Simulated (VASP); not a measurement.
# AlAs5 (Immm) in VASP: single point with PBE

Aim: the single point of AlAs5 with PBE.

Everything below comes from runs of VASP 6.6.1. Logs are shortened: lines on timing, memory, paths and dates and some standing lists are left out, and cuts for length are marked.

## Step 1: The cell of the first run

Symmetry: Immm, No. 71, orthorhombic system. Conventional cell: a = 5.620 Å, b = 5.909 Å, c = 7.955 Å, α = 90.00°, β = 90.00°, γ = 90.00°. Al (site symmetry mmm) has 6 As at 2.58 to 2.95 Å within 3.4 Å. As (site symmetry m) has 1 Al at 2.58 Å and 5 As at 2.69 to 3.22 Å within 3.4 Å. As (site symmetry mmm) has 12 As at 2.73 to 3.59 Å and 2 Al at 2.95 Å within 3.6 Å.

The cell was generated, and may not be a known phase.

## Step 2: Single point, PBE

INCAR

```
SYSTEM = AlAs5
PREC = Accurate
ENCUT = 500
EDIFF = 1E-6
ISMEAR = 0
SIGMA = 0.2
LREAL = .False.
LASPH = .True.
NELM = 120
ALGO = Normal
ISIF = 2
LWAVE = .False.
LCHARG = .True.
GGA = PE
LELF = .True.
LVHAR = .True.
NBANDS = 23
GGA_COMPAT = .False.
```

KPOINTS

```
Automatic mesh
0
Gamma
  4 4 4
  0 0 0
```

POSCAR

```
AlAs5
1.0
   -2.9545059290      2.8100877654      3.9774245954
    2.9545059290     -2.8100877654      3.9774245954
    2.9545059290      2.8100877654     -3.9774245954
Al As
1 5
Direct
    0.5000000000      0.5000000000      0.0000000000
    0.7767122397      1.0044289788      0.2277167390
    0.2232877603      0.4510044993      0.2277167390
    0.7767122397      0.5489955007      0.7722832610
    0.2232877603     -0.0044289788      0.7722832610
    0.5000000000      0.0000000000      0.5000000000
```

Potentials or basis: VASP PAW PBE potentials, release 64 (Al, As).

Launch:

```bash
cat potpaw_PBE.64/Al/POTCAR potpaw_PBE.64/As/POTCAR > POTCAR
mpirun -np 1 vasp_std > vasp.out
```

OUTCAR:

```text
SYSTEM = AlAs5
   PREC = Accurate
   ENCUT = 500
   EDIFF = 1E-6
   ISMEAR = 0
   LREAL = .False.
   LASPH = .True.
   NELM = 120
   ISIF = 2
   GGA = PE

 ion  position               nearest neighbor table
   1  0.500  0.500  0.000-   3 2.58   4 2.58   2 2.58   5 2.58   6 2.95   6 2.95
   2  0.777  0.004  0.228-   1 2.58   4 2.69   6 2.73   5 2.85   5 2.85
   3  0.223  0.451  0.228-   1 2.58   5 2.69   6 2.73   4 2.85   4 2.85
   4  0.777  0.549  0.772-   1 2.58   2 2.69   6 2.73   3 2.85   3 2.85
   5  0.223  0.996  0.772-   1 2.58   3 2.69   6 2.73   2 2.85   2 2.85
   6  0.500  0.000  0.500-   4 2.73   3 2.73   5 2.73   2 2.73   1 2.95   1 2.95

  LATTYP: Found a body centered orthorhombic cell.
 ALAT       =     5.6201755308
 B/A-ratio  =     1.0513927591
 C/A-ratio  =     1.4154093849

  Lattice vectors:

 A1 = (   2.9545059290,   2.8100877654,   3.9774245954)
 A2 = (  -2.9545059290,  -2.8100877654,   3.9774245954)
 A3 = (   2.9545059290,  -2.8100877654,  -3.9774245954)

Analysis of symmetry for initial positions (statically):
=====================================================================
 Subroutine PRICEL returns:
 Original cell was already a primitive cell.

 Routine SETGRP: Setting up the symmetry group for a
 body centered orthorhombic supercell.

 Subroutine GETGRP returns: Found  8 space group operations
 (whereof  8 operations were pure point group operations)
 out of a pool of  8 trial point group operations.

The static configuration has the point symmetry D_2h.

Analysis of symmetry for dynamics (positions and initial velocities):
=====================================================================
 Subroutine PRICEL returns:
 Original cell was already a primitive cell.

 Routine SETGRP: Setting up the symmetry group for a
 body centered orthorhombic supercell.

 Subroutine GETGRP returns: Found  8 space group operations
 (whereof  8 operations were pure point group operations)
 out of a pool of  8 trial point group operations.

The dynamic configuration has the point symmetry D_2h.

 Subroutine INISYM returns: Found  8 space group operations
 (whereof  8 operations are pure point group operations),
 and found     1 'primitive' translations

----------------------------------------------------------------------------------------

                                     Primitive cell

  volume of cell :     132.0890

  direct lattice vectors                    reciprocal lattice vectors
    -2.954505929  2.810087765  3.977424595     0.000000000  0.177930386  0.125709486
     2.954505929 -2.810087765  3.977424595     0.169233033  0.000000000  0.125709486
     2.954505929  2.810087765 -3.977424595     0.169233033  0.177930386  0.000000000

  length of vectors
     5.696104366  5.696104366  5.696104366     0.217857974  0.210814360  0.245558632

  position of ions in fractional coordinates (direct lattice)
     0.500000000  0.500000000  0.000000000
     0.776712240  0.004428979  0.227716739
     0.223287760  0.451004499  0.227716739
     0.776712240  0.548995501  0.772283261
     0.223287760  0.995571021  0.772283261
     0.500000000  0.000000000  0.500000000

  ion indices of the primitive-cell ions
   primitive index   ion index
                 1           1
                 2           2
                 3           3
                 4           4
                 5           5
                 6           6

----------------------------------------------------------------------------------------

 KPOINTS: Automatic mesh

Automatic generation of k-mesh.
 Grid dimensions read from file:
 generate k-points for:    4    4    4

 Generating k-lattice:

  Cartesian coordinates                     Fractional coordinates (reciprocal lattice)
     0.000000000  0.044482596  0.031427371     0.250000000 -0.000000000  0.000000000
     0.042308258  0.000000000  0.031427371     0.000000000  0.250000000  0.000000000
     0.042308258  0.044482596  0.000000000     0.000000000 -0.000000000  0.250000000

  Length of vectors
     0.054464494  0.052703590  0.061389658

  Shift w.r.t. Gamma in fractional coordinates (k-lattice)
     0.000000000  0.000000000  0.000000000

 Subroutine IBZKPT returns following result:
 ===========================================

 Found     18 irreducible k-points:

 Following reciprocal coordinates:
            Coordinates               Weight
  0.000000  0.000000  0.000000      1.000000
  0.250000 -0.000000  0.000000      4.000000
  0.500000 -0.000000  0.000000      2.000000
 -0.000000  0.250000  0.000000      4.000000
  0.250000  0.250000  0.000000      8.000000
  0.500000  0.250000  0.000000      8.000000
[... 10 lines left out ...]
 -0.250000 -0.250000  0.250000      2.000000
  0.500000  0.500000  0.500000      1.000000
   k-points           NKPTS =     18   k-points in BZ     NKDIM =     18   number of bands    NBANDS=     23
   number of dos      NEDOS =    301   number of ions     NIONS =      6
   total plane-waves  NPLWV =  74088
   dimension x,y,z NGX =    42 NGY =   42 NGZ =   42
   dimension x,y,z NGXF=    84 NGYF=   84 NGZF=   84
   ions per type =               1   5
   NGX,Y,Z   is equivalent  to a cutoff of  12.26, 12.26, 12.26 a.u.
   NGXF,Y,Z  is equivalent  to a cutoff of  24.52, 24.52, 24.52 a.u.
 SYSTEM =  AlAs5
   PREC   = accura    normal or accurate (medium, high low for compatibility)
   ISTART =      0    job   : 0-new  1-cont  2-samecut
   ICHARG =      2    charge: 1-file 2-atom 10-const
   ISPIN  =      1    spin polarized calculation?
   LNONCOLLINEAR =      F non collinear calculations
   LSORBIT =      F    spin-orbit coupling
   LASPH  =      T    aspherical Exc in radial PAW
   ENCUT  =  500.0 eV  36.75 Ry    6.06 a.u.  10.39 10.39 10.39*2*pi/ulx,y,z
   NELM   =    120;   NELMIN=  2; NELMDL= -5     # of ELM steps
   EDIFF  = 0.1E-05   stopping-criterion for ELM
   LREAL  =      F    real-space projection
   EDIFFG = 0.1E-04   stopping-criterion for IOM
   NSW    =      0    number of steps for IOM
   IBRION =     -1    ionic relax: 0-MD 1-quasi-New 2-CG
   NFREE  =      0    steps in history (QN), initial steepest desc. (CG)
   ISIF   =      2    stress and relaxation
   ISYM   =      2    0-nonsym 1-usesym 2-fastsym
   POTIM  = 0.5000    time-step for ionic-motion
   TEBEG  =    0.0;   TEEND  =   0.0 temperature during run
   PSTRESS=    0.0 pullay stress
   NELECT =      28.0000    total number of electrons
   NUPDOWN=      -1.0000    fix difference up-down
   EMIN   =  10.00;   EMAX   =-10.00  energy-range for DOS
   EFERMI =   0.00;   METHOD = LEGACY
   ISMEAR =     0;   SIGMA  =   0.20  broadening in eV -4-tet -1-fermi 0-gaus
   EFERMI_NEDOS =   21; number of points for ismear=-14 and -15
   IALGO  =     38    algorithm
   IMIX   =      4    mixing-type and parameters
     AMIX     =   0.40;   BMIX     =  1.00
     AMIX_MAG =   1.60;   BMIX_MAG =  1.00
  volume/ion in A,a.u.               =      22.01       148.56
  Fermi-wavevector in a.u.,A,eV,Ry     =   0.976125  1.844608 12.963894  0.952819
  Thomas-Fermi vector in A             =   2.106719
   LORBIT       =      0    0 simple, 1 ext, 2 COOP (PROOUT), +10 PAW based schemes
   GGA     = PE    functional components
   LHFCALC =     F    Hartree Fock is set to
   AEXX    =    0.0000 exact exchange contribution
   IVDW    =     0    specifies the selected vdW correction
   LEPSILON=     F    determine dielectric tensor
   LRPA    =     F    only Hartree local field effects (RPA)
 non-spin polarized calculation
 Gauss-broadening in eV      SIGMA  =   0.20
  energy-cutoff  :      500.00
  volume of cell :      132.09
 maximum number of plane-waves:      3371
 NGX is ok and might be reduce to    42

 number of electron      28.0000001 magnetization

 Free energy of the ion-electron system (eV)
  ---------------------------------------------------
  ext. energy  EPLUGINS =         0.00000000
  ---------------------------------------------------
  free energy    TOTEN  =       -25.05442417 eV

  energy without entropy =      -24.97152791  energy(sigma->0) =      -25.01297604

 E-fermi :   5.0140     XC(G=0):  -9.7717

 val. band max:        4.9621932631   @ k =   0.2500  -0.0000   0.0000
 cond. band min:       5.0185874042   @ k =   0.2500   0.5000   0.0000
 fundamental gap:      0.0563941411
 Fermi energy:         5.0140176974

 k-point     1 :       0.0000    0.0000    0.0000
  band No.  band energies     occupation
      1      -9.1341      2.00000
      2      -5.5993      2.00000
      3      -5.4881      2.00000
      4      -4.5437      2.00000
      5      -3.4197      2.00000
      6      -0.9687      2.00000
[... 15 lines left out ...]
     22      10.6238      0.00000
     23      10.9441      0.00000

 k-point     2 :       0.2500   -0.0000    0.0000
  band No.  band energies     occupation
      1      -8.8025      2.00000
      2      -6.3659      2.00000
      3      -5.3435      2.00000
      4      -4.6767      2.00000
      5      -3.9956      2.00000
      6      -0.8348      2.00000
[... 15 lines left out ...]
     22       9.6707      0.00000
     23      11.3425      0.00000

 k-point     3 :       0.5000   -0.0000    0.0000
  band No.  band energies     occupation
      1      -8.1219      2.00000
      2      -7.4038      2.00000
      3      -4.9041      2.00000
      4      -4.7953      2.00000
      5      -4.7781      2.00000
      6      -0.5384      2.00000
[... 15 lines left out ...]
     22       9.5715      0.00000
     23      11.0574      0.00000
[... 339 lines left out ...]
 k-point    17 :      -0.2500   -0.2500    0.2500
  band No.  band energies     occupation
      1      -8.7419      2.00000
      2      -6.2757      2.00000
      3      -5.8281      2.00000
      4      -4.7929      2.00000
      5      -3.1334      2.00000
      6      -1.0108      2.00000
[... 15 lines left out ...]
     22       9.8501      0.00000
     23      10.8311      0.00000

 k-point    18 :       0.5000    0.5000    0.5000
  band No.  band energies     occupation
      1      -8.0656      2.00000
      2      -7.0287      2.00000
      3      -6.1032      2.00000
      4      -5.2429      2.00000
      5      -2.7894      2.00000
      6      -1.7992      2.00000
[... 15 lines left out ...]
     22       9.1743      0.00000
     23       9.7619      0.00000

------------------------ aborting loop because EDIFF is reached ----------------------------------------

  FORCE on cell =-STRESS in cart. coord.  units (eV):
  Direction    XX          YY          ZZ          XY          YZ          ZX
  --------------------------------------------------------------------------------------
  -------------------------------------------------------------------------------------
  Total       -0.2786758     -0.1416216      0.5557480      0.0000000      0.0000000      0.0000000
  in kB       -3.3802053     -1.7178028      6.7409601      0.0000000      0.0000000      0.0000000
  external PRESSURE =       0.5476507 kB  Pullay stress =       0.0000000 kB

 VOLUME and BASIS-vectors are now :
 -----------------------------------------------------------------------------
  energy-cutoff  :      500.00
  volume of cell :      132.09
      direct lattice vectors                 reciprocal lattice vectors
    -2.954505929  2.810087765  3.977424595     0.000000000  0.177930386  0.125709486
     2.954505929 -2.810087765  3.977424595     0.169233033  0.000000000  0.125709486
     2.954505929  2.810087765 -3.977424595     0.169233033  0.177930386  0.000000000

 POSITION                                       TOTAL-FORCE (eV/Angst)
 -----------------------------------------------------------------------------------
      0.00000      0.00000      3.97742         0.000000     -0.000000      0.000000
     -1.60893      2.81009      2.20120         0.020980      0.000000      0.054864
      1.34558      0.00000      1.77622         0.020980     -0.000000     -0.054864
      1.60893      2.81009      2.20120        -0.020980      0.000000      0.054864
      4.56343      0.00000      1.77622        -0.020980     -0.000000     -0.054864
      0.00000      2.81009      0.00000         0.000000     -0.000000      0.000000
 -----------------------------------------------------------------------------------
    total drift:                               -0.000000     -0.000000      0.000000

  FREE ENERGIE OF THE ION-ELECTRON SYSTEM (eV)
  ---------------------------------------------------
  free  energy   TOTEN  =       -25.0544241679 eV

  energy  without entropy=      -24.9715279126  energy(sigma->0) =      -25.01297604
```

It took 42 s on 1 thread of Intel Xeon 8481C, shared host; peak memory 0.26 GiB.

What came out:

| Property | Result |
| --- | --- |
| Free energy | -25.0544 eV |
| Pressure | 0.1 GPa |
| Largest force | 0.059 eV/Å |
| Band gap on the k mesh | zero (bands 14 and 15 overlap by 1.30 eV) |

Forces on the atoms (eV/Å):
```
Al   0.000  0.000  0.000
As   0.021  0.000  0.055
As   0.021  0.000 -0.055
As  -0.021  0.000  0.055
As  -0.021  0.000 -0.055
As   0.000  0.000  0.000
```

Stress tensor (GPa, compression positive):
```
-0.34  0.00  0.00
 0.00 -0.17  0.00
 0.00  0.00  0.67
```

Levels at points of the mesh, in eV from the Fermi level:
```csv
k point,band 11,band 12,band 13,band 14,band 15,band 16,band 17,band 18
"(0.00, 0.00, 0.00)",-3.48,-2.74,-2.08,-0.70,0.36,1.32,1.85,3.43
"(0.50, 0.00, 0.00)",-1.96,-1.57,-1.21,-0.13,0.55,0.66,1.89,2.54
"(0.00, 0.50, 0.00)",-2.62,-2.15,-0.69,-0.36,-0.35,1.65,1.67,1.94
"(0.50, 0.50, 0.00)",-1.75,-1.68,-1.40,-0.75,-0.40,-0.07,0.13,0.40
"(0.50, 0.50, 0.50)",-2.28,-1.57,-0.73,0.43,1.54,1.69,2.14,2.41
```

The gap in the log of VASP goes by the Fermi energy; the results here count the filled bands.